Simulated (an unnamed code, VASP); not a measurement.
Two plane-wave programs on ZrB

File INCAR:

```
  PREC = Accurate
  ENCUT = 600
  EDIFF = 1E-6
  ISMEAR = -1
  SIGMA = 0.05
  LREAL = False
  LASPH = True
  NELM = 150
  ALGO = Normal
  ISIF = 3
  LWAVE = False
  LCHARG = False
  LMAXMIX = 4
  LDAU = True
  LDAUTYPE = 2
  LDAUL = 2 -1
  LDAUU = 3 0
  LDAUJ = 0 0
  LDAUPRINT = 1
  IBRION = 2
  NSW = 60
  EDIFFG = -0.01
```

The input KPOINTS:

```
regular mesh
0
Gamma
  10 10 10
```

File POSCAR:

```
ZrB
1.0
    0.0000000000      2.3250000000      2.3250000000
    2.3250000000      0.0000000000      2.3250000000
    2.3250000000      2.3250000000      0.0000000000
Zr B
1 1
Direct
    0.0000000000      0.0000000000      0.0000000000
    0.5000000000      0.5000000000      0.5000000000
```

The input input.yaml:

```yaml
crystal:
  lattice:
    - [0.0, 2.325, 2.325]
    - [2.325, 0.0, 2.325]
    - [2.325, 2.325, 0.0]
  atoms:
    - { symbol: Zr, position: [0.0, 0.0, 0.0] }
    - { symbol: B, position: [0.5, 0.5, 0.5] }
hamiltonian:
  xc: lda
  pseudopotentials: { kind: paw }
  hubbard: { sites: [{ species: Zr, l: d, u_eff: 3.0 }] }
kpoints:
  mp_grid: { grid: [10, 10, 10] }
scf:
  occupations: { method: fermi_dirac, width: 0.05 }
output:
  forces: true
  stress: true
  eigenvalues: true
  write_density: true
  write_potential: true
  elf: true
  volumetric_format: npy
relax:
  f_tol: 0.01
  max_steps: 40
  cell: { stress_tol: 0.05 }
```

Alike in both runs: task relaxation of cell and atoms; functional LDA; k mesh 10 × 10 × 10; occupations fermi-dirac, width 0.05 eV; no spin polarisation; Hubbard terms Zr d U = 3.0 eV.

|  | VASP | unnamed code |
| --- | --- | --- |
| version | VASP 6.6.1 | unnamed code |
| potentials or method | VASP PAW LDA potentials, release 64 (Zr_sv, B) | unnamed-code PAW |
| plane-wave cutoff (eV) | 600 | 420 |
| valence electrons in the cell | 15 | 15 |

The unnamed code gave:

- gap on the k mesh at the Fermi level, each at its own relaxed structure (eV): none
- relaxed volume (Å³/atom): 14.43
- relaxed cell length with the largest relative difference (Å): 3.443

**Question.** Which values does VASP return?

**Answer.** gap on the k mesh at the Fermi level, each at its own relaxed structure (eV): none; relaxed volume (Å³/atom): 14.69; relaxed cell length with the largest relative difference (Å): 3.463.

LDA's correlation is that of Perdew and Zunger in VASP and of Perdew and Wang (1992) in the unnamed code. The programs project onto different local orbitals, so the same U acts differently, and such runs can settle in different states. A gap of «none» marks a metal or a gap that the smearing closes.

Noted on VASP's run: the volume moved by over 15 %. Noted on the unnamed code's run: the plane-wave basis is chosen anew once the cell has moved, so the energies of steps on either side of that aren't comparable.

Run times:

- unnamed code: 5.2 s of wall time on 2 threads of an Arm Neoverse V2, started by `dft run input.yaml --threads 2 --pin off --max-ram 5632MiB --backend cpu --events-out ev --progress --plain --runs-dir out`.

Each run was timed once on a host shared with other jobs, which can slow it. The unnamed code's time covers its whole relaxation, of 7 steps. The unnamed code was a development build. These times show the scale of the cost.
